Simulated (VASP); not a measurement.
# Au (Fm-3m) in VASP: single point with PBE

Aim: the single point of Au with PBE.

Everything below comes from runs of VASP 6.6.1. Logs are shortened: lines on timing, memory, paths and dates and some standing lists are left out, and cuts for length are marked.

## 1. The cell of the first run

Symmetry: Fm-3m, No. 225, cubic system. Conventional cell: a = 4.117 Å, b = 4.117 Å, c = 4.117 Å, α = 90.00°, β = 90.00°, γ = 90.00°. Au (site symmetry m-3m) has 12 Au at 2.91 Å within 3.8 Å.

## 2. Single point, PBE

INCAR reads:

```
PREC = Accurate
ENCUT = 500
EDIFF = 1E-6
ISMEAR = 0
SIGMA = 0.1
LREAL = False
LASPH = True
NELM = 120
ALGO = Normal
ISIF = 2
LWAVE = False
LCHARG = False
GGA = PE
NBANDS = 12
GGA_COMPAT = False
```

KPOINTS reads:

```
Automatic mesh
0
Gamma
  8 8 8
```

POSCAR reads:

```
Au
1.0
    0.0000000000      2.0585000000      2.0585000000
    2.0585000000      0.0000000000      2.0585000000
    2.0585000000      2.0585000000      0.0000000000
Au
1
Direct
    0.0000000000      0.0000000000      0.0000000000
```

Potentials or basis: VASP PAW PBE potentials, release 64 (Au).

Started as:

```console
> cat potpaw_PBE.64/Au/POTCAR > POTCAR
> mpirun -np 1 vasp_std > vasp.out
```

OUTCAR:

```text
PREC = Accurate
   ENCUT = 500
   EDIFF = 1E-6
   ISMEAR = 0
   LREAL = False
   LASPH = True
   NELM = 120
   ISIF = 2
   GGA = PE

 ion  position               nearest neighbor table
   1  0.000  0.000  0.000-

  LATTYP: Found a face centered cubic cell.
 ALAT       =     4.1170000000

  Lattice vectors:

 A1 = (   0.0000000000,   2.0585000000,   2.0585000000)
 A2 = (   2.0585000000,   0.0000000000,   2.0585000000)
 A3 = (   2.0585000000,   2.0585000000,   0.0000000000)

Analysis of symmetry for initial positions (statically):
=====================================================================
 Subroutine PRICEL returns:
 Original cell was already a primitive cell.

 Routine SETGRP: Setting up the symmetry group for a
 face centered cubic supercell.

 Subroutine GETGRP returns: Found 48 space group operations
 (whereof 48 operations were pure point group operations)
 out of a pool of 48 trial point group operations.

The static configuration has the point symmetry O_h .

Analysis of symmetry for dynamics (positions and initial velocities):
=====================================================================
 Subroutine PRICEL returns:
 Original cell was already a primitive cell.

 Routine SETGRP: Setting up the symmetry group for a
 face centered cubic supercell.

 Subroutine GETGRP returns: Found 48 space group operations
 (whereof 48 operations were pure point group operations)
 out of a pool of 48 trial point group operations.

The dynamic configuration has the point symmetry O_h .

 Subroutine INISYM returns: Found 48 space group operations
 (whereof 48 operations are pure point group operations),
 and found     1 'primitive' translations

----------------------------------------------------------------------------------------

                                     Primitive cell

  volume of cell :      17.4455

  direct lattice vectors                    reciprocal lattice vectors
     0.000000000  2.058500000  2.058500000    -0.242895312  0.242895312  0.242895312
     2.058500000  0.000000000  2.058500000     0.242895312 -0.242895312  0.242895312
     2.058500000  2.058500000  0.000000000     0.242895312  0.242895312 -0.242895312

  length of vectors
     2.911158618  2.911158618  2.911158618     0.420707022  0.420707022  0.420707022

  position of ions in fractional coordinates (direct lattice)
     0.000000000  0.000000000  0.000000000

  ion indices of the primitive-cell ions
   primitive index   ion index
                 1           1

----------------------------------------------------------------------------------------

 KPOINTS: Automatic mesh

Automatic generation of k-mesh.
 Grid dimensions read from file:
 generate k-points for:    8    8    8

 Generating k-lattice:

  Cartesian coordinates                     Fractional coordinates (reciprocal lattice)
    -0.030361914  0.030361914  0.030361914     0.125000000  0.000000000  0.000000000
     0.030361914 -0.030361914  0.030361914     0.000000000  0.125000000  0.000000000
     0.030361914  0.030361914 -0.030361914     0.000000000  0.000000000  0.125000000

  Length of vectors
     0.052588378  0.052588378  0.052588378

  Shift w.r.t. Gamma in fractional coordinates (k-lattice)
     0.000000000  0.000000000  0.000000000

 Subroutine IBZKPT returns following result:
 ===========================================

 Found     29 irreducible k-points:

 Following reciprocal coordinates:
            Coordinates               Weight
  0.000000  0.000000  0.000000      1.000000
  0.125000  0.000000  0.000000      8.000000
  0.250000  0.000000  0.000000      8.000000
  0.375000  0.000000  0.000000      8.000000
  0.500000  0.000000  0.000000      4.000000
  0.125000  0.125000  0.000000      6.000000
[... 16 lines left out ...]
  0.500000  0.250000  0.125000     48.000000
 -0.375000  0.250000  0.125000     24.000000
 [... further k-points ...]
   k-points           NKPTS =     29   k-points in BZ     NKDIM =     29   number of bands    NBANDS=     12
   number of dos      NEDOS =    301   number of ions     NIONS =      1
   total plane-waves  NPLWV =  13824
   dimension x,y,z NGX =    24 NGY =   24 NGZ =   24
   dimension x,y,z NGXF=    48 NGYF=   48 NGZF=   48
   ions per type =               1
   NGX,Y,Z   is equivalent  to a cutoff of  13.71, 13.71, 13.71 a.u.
   NGXF,Y,Z  is equivalent  to a cutoff of  27.41, 27.41, 27.41 a.u.
 SYSTEM =  unknown system
   PREC   = accura    normal or accurate (medium, high low for compatibility)
   ISTART =      0    job   : 0-new  1-cont  2-samecut
   ICHARG =      2    charge: 1-file 2-atom 10-const
   ISPIN  =      1    spin polarized calculation?
   LNONCOLLINEAR =      F non collinear calculations
   LSORBIT =      F    spin-orbit coupling
   LASPH  =      T    aspherical Exc in radial PAW
   ENCUT  =  500.0 eV  36.75 Ry    6.06 a.u.   5.31  5.31  5.31*2*pi/ulx,y,z
   NELM   =    120;   NELMIN=  2; NELMDL= -5     # of ELM steps
   EDIFF  = 0.1E-05   stopping-criterion for ELM
   LREAL  =      F    real-space projection
[... 7 lines left out ...]
   TEBEG  =    0.0;   TEEND  =   0.0 temperature during run
   PSTRESS=    0.0 pullay stress
   NELECT =      11.0000    total number of electrons
   NUPDOWN=      -1.0000    fix difference up-down
   EMIN   =  10.00;   EMAX   =-10.00  energy-range for DOS
   EFERMI =   0.00;   METHOD = LEGACY
   ISMEAR =     0;   SIGMA  =   0.10  broadening in eV -4-tet -1-fermi 0-gaus
   EFERMI_NEDOS =   21; number of points for ismear=-14 and -15
   IALGO  =     38    algorithm
   IMIX   =      4    mixing-type and parameters
     AMIX     =   0.40;   BMIX     =  1.00
     AMIX_MAG =   1.60;   BMIX_MAG =  1.00
  volume/ion in A,a.u.               =      17.45       117.73
  Fermi-wavevector in a.u.,A,eV,Ry     =   1.403820  2.652836 26.813157  1.970711
  Thomas-Fermi vector in A             =   2.526444
   LORBIT       =      0    0 simple, 1 ext, 2 COOP (PROOUT), +10 PAW based schemes
   GGA     = PE    functional components
   LHFCALC =     F    Hartree Fock is set to
   AEXX    =    0.0000 exact exchange contribution
   IVDW    =     0    specifies the selected vdW correction
   LEPSILON=     F    determine dielectric tensor
   LRPA    =     F    only Hartree local field effects (RPA)
 non-spin polarized calculation
 Gauss-broadening in eV      SIGMA  =   0.10
  energy-cutoff  :      500.00
  volume of cell :       17.45
 maximum number of plane-waves:       459
 NGX is ok and might be reduce to    24

 number of electron      11.0000001 magnetization

 Free energy of the ion-electron system (eV)
  ---------------------------------------------------
  ext. energy  EPLUGINS =         0.00000000
  ---------------------------------------------------
  free energy    TOTEN  =        -3.17865548 eV

  energy without entropy =       -3.17554764  energy(sigma->0) =       -3.17710156

 E-fermi :   9.0153     XC(G=0): -12.5752

 val. band max:        8.9410747646   @ k =   0.5000   0.2500   0.1250
 cond. band min:       9.2135351889   @ k =   0.5000   0.3750   0.1250
 fundamental gap:      0.2724604243
 Fermi energy:         9.0152920094

 k-point     1 :       0.0000    0.0000    0.0000
  band No.  band energies     occupation
      1      -0.5207      2.00000
      2       4.5276      2.00000
      3       4.5276      2.00000
      4       4.5276      2.00000
      5       5.9821      2.00000
      6       5.9821      2.00000
      7      23.6411      0.00000
      8      27.5066      0.00000
      9      27.5066      0.00000
     10      27.5066      0.00000
     11      32.3343      0.00000
     12      36.7246      0.00000

 k-point     2 :       0.1250    0.0000    0.0000
  band No.  band energies     occupation
      1      -0.0001      2.00000
      2       4.3830      2.00000
      3       4.6860      2.00000
      4       4.6860      2.00000
      5       5.9269      2.00000
      6       5.9269      2.00000
      7      24.0264      0.00000
      8      24.9792      0.00000
      9      28.0815      0.00000
     10      28.0815      0.00000
     11      32.2345      0.00000
     12      34.4422      0.00000

 k-point     3 :       0.2500    0.0000    0.0000
  band No.  band energies     occupation
      1       1.2467      2.00000
      2       4.4075      2.00000
      3       4.7968      2.00000
      4       4.7968      2.00000
      5       6.1425      2.00000
      6       6.1425      2.00000
      7      20.1109      0.00000
      8      24.6598      0.00000
      9      28.7706      0.00000
     10      28.7706      0.00000
     11      30.6580      0.00000
     12      31.9206      0.00000
[... 286 lines left out ...]
 k-point    23 :       0.5000    0.2500    0.1250
  band No.  band energies     occupation
      1       2.9799      2.00000
      2       4.0663      2.00000
      3       4.2572      2.00000
      4       5.5293      2.00000
      5       6.6663      2.00000
      6       8.9411      1.70609
      7      15.9855      0.00000
      8      20.8627      0.00000
      9      23.2612      0.00000
     10      27.4356      0.00000
     11      31.3435      0.00000
     12      34.9092      0.00000

 k-point    24 :      -0.3750    0.2500    0.1250
  band No.  band energies     occupation
      1       2.9802      2.00000
      2       3.8895      2.00000
      3       4.9612      2.00000
      4       5.3310      2.00000
      5       7.0025      2.00000
      6      11.7198      0.00000
      7      12.0547      0.00000
      8      21.0917      0.00000
      9      22.0817      0.00000
     10      26.6431      0.00000
     11      32.7083      0.00000
     12      35.7257      0.00000

 [... further k-points ...]
[... 5 lines left out ...]
  --------------------------------------------------------------------------------------
  -------------------------------------------------------------------------------------
  Total        0.5562639      0.5562639      0.5562639      0.0000000      0.0000000     -0.0000000
  in kB       51.0868134     51.0868134     51.0868134      0.0000000      0.0000000     -0.0000000
  external PRESSURE =      51.0868134 kB  Pullay stress =       0.0000000 kB

 VOLUME and BASIS-vectors are now :
 -----------------------------------------------------------------------------
  energy-cutoff  :      500.00
  volume of cell :       17.45
      direct lattice vectors                 reciprocal lattice vectors
     0.000000000  2.058500000  2.058500000    -0.242895312  0.242895312  0.242895312
     2.058500000  0.000000000  2.058500000     0.242895312 -0.242895312  0.242895312
     2.058500000  2.058500000  0.000000000     0.242895312  0.242895312 -0.242895312

 POSITION                                       TOTAL-FORCE (eV/Angst)
 -----------------------------------------------------------------------------------
      0.00000      0.00000      0.00000        -0.000000     -0.000000     -0.000000
 -----------------------------------------------------------------------------------
    total drift:                               -0.000000      0.000000     -0.000000

  FREE ENERGIE OF THE ION-ELECTRON SYSTEM (eV)
  ---------------------------------------------------
  free  energy   TOTEN  =        -3.1786554795 eV

  energy  without entropy=       -3.1755476398  energy(sigma->0) =       -3.17710156
```

Run time: 6.9 s. Hardware: 1 thread of Intel Xeon 8481C, shared host; peak memory 0.14 GiB.

Results:

* Free energy: -3.1787 eV
* Pressure: 5.1 GPa
* Band gap on the k mesh: zero (an odd number of electrons rules out a gap without spin polarisation)

Caveat: the cell stands under pressure; spin-orbit coupling is left out, which moves the levels of the heavy elements.

The gap in the log of VASP goes by the Fermi energy; the results here count the filled bands.